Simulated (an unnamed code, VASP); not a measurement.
**InSb in VASP and in the unnamed code**

```xyz
2
Lattice="3.9125 -0.6019 -0.6019 -0.6019 3.9125 -0.6019 -0.6019 -0.6019 3.9125" Properties=species:S:1:pos:R:3 pbc="T T T"
In    0.0000    0.0000    0.0000
Sb    1.3543    1.3543    1.3543
```

Alike in both runs: task single point; functional PBE; dispersion D3(BJ); k mesh 14 × 14 × 14; occupations gaussian, width 0.15 eV; no spin polarisation.

|  | VASP | unnamed code |
| --- | --- | --- |
| version | VASP 6.6.1 | unnamed code |
| potentials or method | VASP PAW PBE potentials, release 64 (In_d, Sb) | scalar-relativistic, plane waves, PAW |
| plane-wave cutoff (eV) | 520 | 420 |
| valence electrons in the cell | 18 | 28 |

VASP gave:

- gap on the k mesh at the Fermi level (eV): none
- pressure (GPa): 23.3
- traceless stress, the component that is largest in VASP (GPa): 25.60

Task: Estimate the unnamed code's values.

Result: gap on the k mesh at the Fermi level (eV): none; pressure (GPa): 23.7; traceless stress, the component that is largest in VASP (GPa): 25.96.

A gap of «none» marks a metal or a gap that the smearing closes. VASP's potentials hold 18 valence electrons a cell and the unnamed code's 28, so a difference there can come from the potentials and not from the codes.

Neither program's run includes spin-orbit coupling.

Time and hardware:

- unnamed code: 11 s of wall time on 1 thread of an Intel Xeon at 2.7 GHz, started by `dft run input.yaml --threads 1 --pin off --max-ram 2560MiB --backend cpu --events-out ev --progress --plain --runs-dir out`.

Each run was timed once on a host shared with other jobs, which can slow it. A time includes anything else that the run computed. The unnamed code was a development build.
